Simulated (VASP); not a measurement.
# Si32C (a cell with a defect) in VASP: relaxation of the atoms with PBE

Aim: the relaxation of the atoms of Si32C (a cell with a defect) with PBE.

All numbers are computed with VASP 6.6.1; they aren't measurements. Logs are shortened: lines on timing, memory, paths and dates and some standing lists are left out, and cuts for length are marked.

## Step 1: The cell of the first run

The cell holds a defect, 33 atoms: a = 9.474 Å, b = 9.474 Å, c = 9.474 Å, α = 109.47°, β = 109.47°, γ = 109.47°.

## Step 2: Relaxation of the atoms, PBE (with an interstitial atom)

INCAR

```
SYSTEM = Si32C
  PREC = Accurate
  ENCUT = 520
  EDIFF = 1E-7
  ISMEAR = 0
  SIGMA = 0.02
  LREAL = Auto
  LASPH = .TRUE.
  NELM = 60
  ALGO = Normal
  ISIF = 2
  LWAVE = .FALSE.
  LCHARG = .FALSE.
  GGA = PE
  IBRION = 2
  NSW = 80
  EDIFFG = -0.02
  KPAR = 2
```

KPOINTS

```
Automatic mesh
0
Gamma
  2 2 2
  0.5 0.5 0.5
```

POSCAR

```
Si32C
1.0
   -5.4700936587      5.4700936587     -5.4700936587
    5.4700936587      5.4700936587      5.4700936587
    5.4700936587     -5.4700936587     -5.4700936587
Si C
32 1
Direct
    0.2500000000      0.2500000000      0.7500000000
    0.0000000000      0.5000000000      0.7500000000
    0.5000000000      0.2500000000      0.5000000000
    0.7500000000      0.7500000000      0.7500000000
    0.2500000000      0.5000000000      0.5000000000
    0.5000000000      0.0000000000      0.7500000000
    0.0000000000      0.7500000000      0.5000000000
    0.7500000000      0.2500000000      0.2500000000
    0.5000000000      0.5000000000      0.2500000000
    0.7500000000      0.0000000000      0.5000000000
    0.0000000000      0.2500000000      0.0000000000
    0.2500000000      0.7500000000      0.2500000000
    0.0000000000      0.0000000000      0.2500000000
    0.7500000000      0.5000000000      0.0000000000
    0.5000000000      0.7500000000      0.0000000000
    0.2500000000      0.0000000000      0.0000000000
    0.2500000000      0.2500000000      0.5000000000
    0.0000000000      0.5000000000      0.5000000000
    0.5000000000      0.2500000000      0.2500000000
    0.7500000000      0.7500000000      0.5000000000
    0.2500000000      0.5000000000      0.2500000000
    0.5000000000      0.0000000000      0.5000000000
    0.0000000000      0.7500000000      0.2500000000
    0.7500000000      0.2500000000      0.0000000000
    0.5000000000      0.5000000000      0.0000000000
    0.7500000000      0.0000000000      0.2500000000
    0.0000000000      0.2500000000      0.7500000000
    0.2500000000      0.7500000000      0.0000000000
    0.0000000000      0.0000000000      0.0000000000
    0.7500000000      0.5000000000      0.7500000000
    0.5000000000      0.7500000000      0.7500000000
    0.2500000000      0.0000000000      0.7500000000
    0.0006182617      0.5049674934      0.0022329089
```

Potentials or basis: VASP PAW PBE potentials, release 64 (Si, C).

Run with:

```
cat potpaw_PBE.64/Si/POTCAR potpaw_PBE.64/C/POTCAR > POTCAR
mpirun -np 4 vasp_std > vasp.out
```

OUTCAR:

```text
SYSTEM = Si32C
   PREC = Accurate
   ENCUT = 520
   EDIFF = 1E-7
   ISMEAR = 0
   LREAL = Auto
   LASPH = .TRUE.
   NELM = 60
   ISIF = 2
   GGA = PE
   IBRION = 2
   NSW = 80
   EDIFFG = -0.02

 ion  position               nearest neighbor table
   1  0.250  0.250  0.750-  17 2.37  25 2.37  27 2.37  32 2.37
   2  0.000  0.500  0.750-  18 2.37  27 2.37  28 2.37  30 2.37  33 2.37
   3  0.500  0.250  0.500-  17 2.37  19 2.37  22 2.37  30 2.37
   4  0.750  0.750  0.750-  20 2.37  29 2.37  30 2.37  31 2.37
   5  0.250  0.500  0.500-  17 2.37  18 2.37  21 2.37  31 2.37
   6  0.500  0.000  0.750-  22 2.37  24 2.37  31 2.37  32 2.37
   7  0.000  0.750  0.500-  18 2.37  20 2.37  23 2.37  32 2.37
   8  0.750  0.250  0.250-  18 2.37  19 2.37  24 2.37  26 2.37
   9  0.500  0.500  0.250-  19 2.37  20 2.37  21 2.37  25 2.37
  10  0.750  0.000  0.500-  20 2.37  22 2.37  26 2.37  27 2.37
  11  0.000  0.250  0.000-  21 2.37  24 2.37  27 2.37  29 2.37  33 2.41
  12  0.250  0.750  0.250-  33 2.34  22 2.37  23 2.37  28 2.37  21 2.37
  13  0.000  0.000  0.250-  17 2.37  23 2.37  26 2.37  29 2.37
  14  0.750  0.500  0.000-  33 2.35  24 2.37  25 2.37  30 2.37  23 2.37
  15  0.500  0.750  0.000-  25 2.37  26 2.37  28 2.37  31 2.37
  16  0.250  0.000  0.000-  19 2.37  28 2.37  29 2.37  32 2.37
  17  0.250  0.250  0.500-   1 2.37   3 2.37   5 2.37  13 2.37
  18  0.000  0.500  0.500-   2 2.37   5 2.37   7 2.37   8 2.37
  19  0.500  0.250  0.250-   3 2.37   8 2.37   9 2.37  16 2.37
  20  0.750  0.750  0.500-   4 2.37   7 2.37   9 2.37  10 2.37
[... 11 lines left out ...]
  32  0.250  0.000  0.750-   1 2.37   6 2.37   7 2.37  16 2.37
  33  0.001  0.505  0.002-  12 2.34  14 2.35   2 2.37  11 2.41

  LATTYP: Found a body centered cubic cell.
 ALAT       =    10.9401873174

  Lattice vectors:

 A1 = (  -5.4700936587,   5.4700936587,  -5.4700936587)
 A2 = (   5.4700936587,   5.4700936587,   5.4700936587)
 A3 = (   5.4700936587,  -5.4700936587,  -5.4700936587)

Analysis of symmetry for initial positions (statically):
=====================================================================
 Subroutine PRICEL returns:
 Original cell was already a primitive cell.

 Routine SETGRP: Setting up the symmetry group for a
 body centered cubic supercell.

 Subroutine GETGRP returns: Found  1 space group operations
 (whereof  1 operations were pure point group operations)
 out of a pool of 48 trial point group operations.

The static configuration has the point symmetry C_1 .

Analysis of symmetry for dynamics (positions and initial velocities):
=====================================================================
 Subroutine PRICEL returns:
 Original cell was already a primitive cell.

 Routine SETGRP: Setting up the symmetry group for a
 body centered cubic supercell.

 Subroutine GETGRP returns: Found  1 space group operations
 (whereof  1 operations were pure point group operations)
 out of a pool of 48 trial point group operations.

The dynamic configuration has the point symmetry C_1 .

 Subroutine INISYM returns: Found  1 space group operations
 (whereof  1 operations are pure point group operations),
 and found     1 'primitive' translations

----------------------------------------------------------------------------------------

                                     Primitive cell

  volume of cell :     654.7029

  direct lattice vectors                    reciprocal lattice vectors
    -5.470093659  5.470093659 -5.470093659     0.000000000  0.091406113 -0.091406113
     5.470093659  5.470093659  5.470093659     0.091406113  0.091406113  0.000000000
     5.470093659 -5.470093659 -5.470093659     0.091406113  0.000000000 -0.091406113

  length of vectors
     9.474480139  9.474480139  9.474480139     0.129267765  0.129267765  0.129267765

  position of ions in fractional coordinates (direct lattice)
     0.250000000  0.250000000  0.750000000
     0.000000000  0.500000000  0.750000000
     0.500000000  0.250000000  0.500000000
     0.750000000  0.750000000  0.750000000
     0.250000000  0.500000000  0.500000000
     0.500000000  0.000000000  0.750000000
[... 25 lines left out ...]
     0.250000000  0.000000000  0.750000000
     0.000618262  0.504967493  0.002232909
[... 49 lines left out ...]
     0.045703057  0.045703057  0.000000000     0.000000000  0.500000000  0.000000000
     0.045703057  0.000000000 -0.045703057     0.000000000  0.000000000  0.500000000

  Length of vectors
     0.064633882  0.064633882  0.064633882

  Shift w.r.t. Gamma in fractional coordinates (k-lattice)
     0.500000000  0.500000000  0.500000000

 Subroutine IBZKPT returns following result:
 ===========================================

 Found      4 irreducible k-points:

 Following reciprocal coordinates:
            Coordinates               Weight
  0.250000  0.250000  0.250000      2.000000
 -0.250000  0.250000  0.250000      2.000000
  0.250000 -0.250000  0.250000      2.000000
  0.250000  0.250000 -0.250000      2.000000
   k-points           NKPTS =      4   k-points in BZ     NKDIM =      4   number of bands    NBANDS=     84
   number of dos      NEDOS =    301   number of ions     NIONS =     33
   total plane-waves  NPLWV = 343000
   dimension x,y,z NGX =    70 NGY =   70 NGZ =   70
   dimension x,y,z NGXF=   140 NGYF=  140 NGZF=  140
   ions per type =              32   1
   NGX,Y,Z   is equivalent  to a cutoff of  12.28, 12.28, 12.28 a.u.
   NGXF,Y,Z  is equivalent  to a cutoff of  24.57, 24.57, 24.57 a.u.
 SYSTEM =  Si32C
   PREC   = accura    normal or accurate (medium, high low for compatibility)
   ISTART =      0    job   : 0-new  1-cont  2-samecut
   ICHARG =      2    charge: 1-file 2-atom 10-const
   ISPIN  =      1    spin polarized calculation?
   LNONCOLLINEAR =      F non collinear calculations
   LSORBIT =      F    spin-orbit coupling
   LASPH  =      T    aspherical Exc in radial PAW
   ENCUT  =  520.0 eV  38.22 Ry    6.18 a.u.  17.62 17.62 17.62*2*pi/ulx,y,z
   NELM   =     60;   NELMIN=  2; NELMDL= -5     # of ELM steps
   EDIFF  = 0.1E-06   stopping-criterion for ELM
   LREAL  =      T    real-space projection
   EDIFFG = -.2E-01   stopping-criterion for IOM
   NSW    =     80    number of steps for IOM
   IBRION =      2    ionic relax: 0-MD 1-quasi-New 2-CG
   NFREE  =      1    steps in history (QN), initial steepest desc. (CG)
   ISIF   =      2    stress and relaxation
   ISYM   =      2    0-nonsym 1-usesym 2-fastsym
   POTIM  = 0.5000    time-step for ionic-motion
   TEBEG  =    0.0;   TEEND  =   0.0 temperature during run
   PSTRESS=    0.0 pullay stress
   NELECT =     132.0000    total number of electrons
   NUPDOWN=      -1.0000    fix difference up-down
   EMIN   =  10.00;   EMAX   =-10.00  energy-range for DOS
   EFERMI =   0.00;   METHOD = LEGACY
   ISMEAR =     0;   SIGMA  =   0.02  broadening in eV -4-tet -1-fermi 0-gaus
   EFERMI_NEDOS =   21; number of points for ismear=-14 and -15
   IALGO  =     38    algorithm
   IMIX   =      4    mixing-type and parameters
     AMIX     =   0.40;   BMIX     =  1.00
     AMIX_MAG =   1.60;   BMIX_MAG =  1.00
  volume/ion in A,a.u.               =      19.84       133.88
  Fermi-wavevector in a.u.,A,eV,Ry     =   0.959956  1.814054 12.537983  0.921516
  Thomas-Fermi vector in A             =   2.089198
   LORBIT       =      0    0 simple, 1 ext, 2 COOP (PROOUT), +10 PAW based schemes
   GGA     = PE    functional components
   LHFCALC =     F    Hartree Fock is set to
   AEXX    =    0.0000 exact exchange contribution
   IVDW    =     0    specifies the selected vdW correction
   LEPSILON=     F    determine dielectric tensor
   LRPA    =     F    only Hartree local field effects (RPA)
 conjugate gradient relaxation of ions
 non-spin polarized calculation
 Gauss-broadening in eV      SIGMA  =   0.02
  energy-cutoff  :      520.00
  volume of cell :      654.70
 maximum number of plane-waves:     17628
 NGX is ok and might be reduce to    70

--------------------------------------- Ionic step        1  -------------------------------------------

 number of electron     132.0000010 magnetization

 Free energy of the ion-electron system (eV)
  ---------------------------------------------------
  ext. energy  EPLUGINS =         0.00000000
  ---------------------------------------------------
  free energy    TOTEN  =      -176.58459999 eV

  energy without entropy =     -176.57703847  energy(sigma->0) =     -176.58081923

------------------------ aborting loop because EDIFF is reached ----------------------------------------

  FORCE on cell =-STRESS in cart. coord.  units (eV):
  Direction    XX          YY          ZZ          XY          YZ          ZX
  --------------------------------------------------------------------------------------
  -------------------------------------------------------------------------------------
  Total        0.1635195      0.2128490      0.2241433     -0.0235673     -0.0671360     -0.0351248
  in kB        0.4001620      0.5208803      0.5485194     -0.0576735     -0.1642940     -0.0859569
  external PRESSURE =       0.4898539 kB  Pullay stress =       0.0000000 kB
[... 182 lines left out ...]
  FREE ENERGIE OF THE ION-ELECTRON SYSTEM (eV)
  ---------------------------------------------------
  free  energy   TOTEN  =      -176.7290390974 eV

  energy  without entropy=     -176.7223164547  energy(sigma->0) =     -176.72567778

[... ionic steps 4 to 71 ...]

--------------------------------------- Ionic step       72  -------------------------------------------

 number of electron     132.0000001 magnetization

------------------------ aborting loop because EDIFF is reached ----------------------------------------
[... 129 lines left out ...]
--------------------------------------- Ionic step       74  -------------------------------------------

 number of electron     132.0000001 magnetization

 Free energy of the ion-electron system (eV)
  ---------------------------------------------------
  ext. energy  EPLUGINS =         0.00000000
  ---------------------------------------------------
  free energy    TOTEN  =      -179.30986462 eV

  energy without entropy =     -179.30986462  energy(sigma->0) =     -179.30986462

 E-fermi :   6.1348     XC(G=0):  -9.4003

 val. band max:        6.0541778856   @ k =  -0.2500   0.2500   0.2500
 cond. band min:       6.2154575392   @ k =  -0.2500   0.2500   0.2500
 fundamental gap:      0.1612796535
 Fermi energy:         6.1348379471

 k-point     1 :       0.2500    0.2500    0.2500
  band No.  band energies     occupation
      1      -7.0191      2.00000
      2      -5.4315      2.00000
      3      -5.4205      2.00000
      4      -5.3850      2.00000
      5      -4.7091      2.00000
      6      -3.7398      2.00000
[... 313 lines left out ...]
     77       7.9925      0.00000
     78       8.0245      0.00000
 [bands above 78 left out]

------------------------ aborting loop because EDIFF is reached ----------------------------------------

  FORCE on cell =-STRESS in cart. coord.  units (eV):
  Direction    XX          YY          ZZ          XY          YZ          ZX
  --------------------------------------------------------------------------------------
  -------------------------------------------------------------------------------------
  Total       13.3709340     -0.3553486     -0.3702640      0.0503204      4.1045020      0.0439904
  in kB       32.7211117     -0.8696027     -0.9061034      0.1231433     10.0444642      0.1076525
  external PRESSURE =      10.3151352 kB  Pullay stress =       0.0000000 kB
[... 48 lines left out ...]
  FREE ENERGIE OF THE ION-ELECTRON SYSTEM (eV)
  ---------------------------------------------------
  free  energy   TOTEN  =      -179.3098646242 eV

  energy  without entropy=     -179.3098646237  energy(sigma->0) =     -179.30986462

 reached required accuracy - stopping structural energy minimisation
```

It took 71 min on 4 MPI ranks of Intel Xeon Platinum 8488C (Sapphire Rapids), shared host; peak memory 0.51 GiB.

Results:

```yaml
Free_energy: -179.3099 eV
Energy_gained_by_relaxing: 82.6 meV/atom
Ionic_steps: 74
Pressure_after_relaxing: 1.0 GPa
Largest_force_after_relaxing: 0.016 eV/Å
Band_gap_on_the_k_mesh: 0.16 eV
```

Forces on the atoms (eV/Å):
```
Si   0.000 -0.006  0.002
Si   0.004  0.003  0.001
Si  -0.002  0.002 -0.001
Si  -0.003  0.000 -0.003
Si  -0.002  0.003 -0.004
Si  -0.002 -0.004  0.001
Si   0.003 -0.002 -0.004
Si   0.000 -0.004  0.003
Si  -0.001  0.002 -0.004
Si   0.001  0.000 -0.007
Si   0.009  0.001  0.004
Si   0.000  0.000 -0.001
Si   0.004  0.006  0.007
Si  -0.001 -0.009  0.002
Si  -0.004  0.002  0.003
Si   0.001 -0.001  0.000
Si   0.004  0.003  0.001
Si  -0.006  0.002  0.001
Si  -0.001  0.003  0.005
Si  -0.004  0.001 -0.002
Si   0.006  0.001 -0.005
Si   0.002 -0.006 -0.004
Si  -0.009  0.008  0.009
Si   0.007 -0.008  0.001
Si   0.003 -0.003 -0.007
Si   0.006  0.001  0.003
Si   0.004  0.003  0.002
Si  -0.001  0.003 -0.001
Si   0.002  0.003  0.004
Si  -0.003 -0.001  0.001
Si  -0.006  0.005  0.004
Si  -0.002 -0.002  0.000
C   -0.009 -0.006 -0.012
```

The path:
```tsv
step	energy change (eV)	largest force (eV/Å)	pressure (GPa)
1	0.0000	0.8867	0.05
3	-0.1444	0.3494	0.25
5	-0.2289	0.3186	0.34
7	-0.3167	0.1368	0.40
9	-0.3265	0.0967	0.39
11	-0.3311	0.1426	0.35
13	-0.3344	0.1843	0.32
15	-0.3593	0.4480	0.30
17	-0.6568	1.9470	0.02
19	-0.6698	1.8842	0.00
21	-0.6713	1.8483	0.00
23	-0.6722	1.8390	0.00
25	-0.6743	1.8048	0.00
27	-0.6746	1.7824	-0.01
29	-0.6809	1.7780	-0.01
31	-0.7090	1.7536	-0.01
33	-0.8146	1.6557	-0.04
35	-1.1250	1.1542	-0.09
37	-1.2421	1.0027	-0.08
39	-1.4055	0.5498	-0.07
41	-1.5459	0.7117	0.03
43	-1.7635	0.8035	0.20
45	-2.0496	0.7767	0.51
47	-2.2509	0.8393	0.89
49	-2.4319	0.8947	0.87
51	-2.5311	0.9405	1.01
53	-2.6248	0.3721	0.93
55	-2.6654	0.4455	0.96
57	-2.6849	0.3413	0.94
59	-2.7016	0.1488	0.98
61	-2.7108	0.1935	1.00
63	-2.7161	0.2823	1.04
65	-2.7210	0.0991	1.01
67	-2.7233	0.0776	1.01
69	-2.7245	0.0774	1.02
71	-2.7249	0.0486	1.03
73	-2.7251	0.0241	1.03
74	-2.7253	0.0160	1.03
```

Final structure:
```yaml
crystal:
  lattice:
    - [-5.47009, 5.47009, -5.47009]
    - [5.47009, 5.47009, 5.47009]
    - [5.47009, -5.47009, -5.47009]
  atoms:
    - { symbol: Si, position: [0.26141, 0.25523, 0.75560] }
    - { symbol: Si, position: [0.99992, 0.49125, 0.73621] }
    - { symbol: Si, position: [0.49137, 0.23632, 0.48621] }
    - { symbol: Si, position: [0.74630, 0.73930, 0.74799] }
    - { symbol: Si, position: [0.25372, 0.50175, 0.49355] }
    - { symbol: Si, position: [0.49251, 0.98780, 0.73697] }
    - { symbol: Si, position: [0.99995, 0.75596, 0.52686] }
    - { symbol: Si, position: [0.74637, 0.24792, 0.23971] }
    - { symbol: Si, position: [0.50759, 0.49523, 0.24450] }
    - { symbol: Si, position: [0.73861, 0.99385, 0.49419] }
    - { symbol: Si, position: [0.00013, 0.23454, 0.99186] }
    - { symbol: Si, position: [0.22518, 0.70966, 0.20916] }
    - { symbol: Si, position: [0.00008, 0.02762, 0.25859] }
    - { symbol: Si, position: [0.77490, 0.48457, 0.98395] }
    - { symbol: Si, position: [0.50858, 0.74487, 0.99492] }
    - { symbol: Si, position: [0.25368, 0.99283, 0.00158] }
    - { symbol: Si, position: [0.25788, 0.26039, 0.50628] }
    - { symbol: Si, position: [0.99996, 0.49484, 0.48815] }
    - { symbol: Si, position: [0.49996, 0.24531, 0.24472] }
    - { symbol: Si, position: [0.74265, 0.74814, 0.50251] }
    - { symbol: Si, position: [0.25408, 0.48421, 0.23875] }
    - { symbol: Si, position: [0.47170, 0.97595, 0.47584] }
    - { symbol: Si, position: [0.00005, 0.80641, 0.30653] }
    - { symbol: Si, position: [0.74613, 0.23026, 0.98464] }
    - { symbol: Si, position: [0.52832, 0.50417, 0.00414] }
    - { symbol: Si, position: [0.74219, 0.00242, 0.24838] }
    - { symbol: Si, position: [0.00001, 0.24369, 0.74453] }
    - { symbol: Si, position: [0.25526, 0.73841, 0.98442] }
    - { symbol: Si, position: [0.00005, 0.98645, 0.99663] }
    - { symbol: Si, position: [0.74462, 0.48321, 0.72908] }
    - { symbol: Si, position: [0.50011, 0.74559, 0.74499] }
    - { symbol: Si, position: [0.25733, 0.00543, 0.75979] }
    - { symbol: C, position: [0.00001, 0.65140, 0.14099] }
```

Caveat: the cell differs from its parent crystal (with an interstitial atom).
